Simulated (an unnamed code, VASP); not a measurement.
**One calculation of TaN, two programs**

The input INCAR:

```
PREC = Accurate
ENCUT = 520
EDIFF = 1E-8
ISMEAR = -1
SIGMA = 0.03
LREAL = F
LASPH = T
NELM = 60
ALGO = Normal
ISIF = 2
LWAVE = F
LCHARG = F
GGA = PE
LEFG = T
NBANDS = 33
```

The input KPOINTS:

```
Automatic mesh
0
Gamma
  5 5 8
```

Contents of POSCAR:

```
TaN
1.0
    5.1676579916      0.0000000000      0.0000000000
   -2.5838289958      4.4753230988      0.0000000000
    0.0000000000      0.0000000000      2.8982741748
Ta N
3 3
Direct
    0.0000000000      0.0000000000      0.0000000000
    0.3333333333      0.6666666667      0.5000000000
    0.6666666667      0.3333333333      0.5000000000
    0.5000000000      0.0000000000      0.0000000000
    0.5000000000      0.5000000000      0.0000000000
    0.0000000000      0.5000000000      0.0000000000
```

Input for the unnamed code:

```yaml
crystal:
  lattice:
    - [5.1676579916, 0.0, 0.0]
    - [-2.5838289958, 4.4753230988, 0.0]
    - [0.0, 0.0, 2.8982741748]
  atoms:
    - { symbol: Ta, position: [0.0, 0.0, 0.0] }
    - { symbol: Ta, position: [0.3333333333, 0.6666666667, 0.5] }
    - { symbol: Ta, position: [0.6666666667, 0.3333333333, 0.5] }
    - { symbol: "N", position: [0.5, 0.0, 0.0] }
    - { symbol: "N", position: [0.5, 0.5, 0.0] }
    - { symbol: "N", position: [0.0, 0.5, 0.0] }
kpoints:
  mp_grid: { grid: [5, 5, 8] }
scf:
  occupations: { method: fermi_dirac, width: 0.03 }
hamiltonian:
  xc: pbe
  pseudopotentials: { kind: all_electron, datasets: crystal }
output:
  forces: true
  stress: true
  eigenvalues: true
  efg: { contact_densities: true }
```

Change from the starting cell: volume scaled by 0.99, crystal datasets.

Alike in both runs: task electric field gradients; functional PBE; k mesh 5 × 5 × 8; occupations fermi-dirac, width 0.03 eV; no spin polarisation.

|  | VASP | unnamed code |
| --- | --- | --- |
| version | VASP 6.6.1 | unnamed code |
| potentials or method | VASP PAW PBE potentials, release 64 (Ta_pv, N), cutoff 520 eV | all-electron PAW with datasets made for the crystal, scalar-relativistic |

The unnamed code gave:

| Quantity | Value |
| --- | --- |
| pressure (GPa) | 13.9 |
| traceless stress, the component that is largest in VASP (GPa) | 1.46 |
| size of Vzz on the site where it differs most (V/Å²) | 465.7 |

**Question.** What did VASP give for the same quantities?

**Answer.** Pressure (GPa): 14.8; traceless stress, the component that is largest in VASP (GPa): 1.72; size of Vzz on the site where it differs most (V/Å²): 344.5.

The unnamed code ran all-electron here, and VASP with PAW potentials.

Neither program's run includes spin-orbit coupling.

Run times:

|  | unnamed code | VASP |
| --- | --- | --- |
| wall time | 22 s | not given |
| run on | 2 threads | 1 core |
| processor | Arm Neoverse V2 | Intel Xeon Platinum 8259CL (Skylake/Cascade Lake) |
| launch command | `dft run input.yaml --threads 2 --pin off --max-ram 6144MiB --backend cpu --events-out ev --progress --plain --runs-dir out` | `mpirun -np 1 vasp_std > vasp.out` |

Each time is that of a single run on a host shared with other jobs, which can slow it. A run may also have computed things that aren't shown. The unnamed code was a development build. These times show the scale of the cost.
